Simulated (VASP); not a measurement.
Crystal: SiSnO4.

```
CELL_PARAMETERS angstrom
3.12512 -3.21086 0.00000
3.12512 3.21086 0.00000
0.00000 0.00000 2.94460
ATOMIC_POSITIONS crystal
Si 0.50000 0.50000 0.50000
Sn 0.00000 0.00000 0.00000
O 0.21948 0.21948 0.50000
O 0.78052 0.78052 0.50000
O 0.67758 0.32242 0.00000
O 0.32242 0.67758 0.00000
```

Base run:

```yaml
Program: VASP 6.6.1
Functional: HSE06
Potentials_or_basis: VASP PAW PBE potentials, release 64 (Si, Sn_d, O)
Cutoff: 520 eV
k_mesh: 4 × 4 × 6
Occupations: gaussian, width 0.01 eV
Spin: no spin polarisation
```

Its results: band gap on the k mesh 4.14 eV; pressure -1.2 GPa; largest force 0.065 eV/Å.

Problem. The run is repeated on the same cell with these changes: functional from HSE06 to PBE0. What comes out?

Solution. Band gap on the k mesh 4.90 eV; pressure -1.3 GPa; largest force 0.058 eV/Å.

Caveats: the PAW data sets were made with another functional, which shifts forces and pressure a little; spin-orbit coupling is left out, which moves the levels of the heavy elements.

Wall times with 6 atoms in the input: PBE0 single point, 9.1 min; HSE06 single point, 12 min. They ran on 4 MPI ranks of Intel Xeon 6975P-C (Granite Rapids). The times give a sense of scale, and aren't a controlled comparison. The hosts were shared with other jobs, which can slow a run.
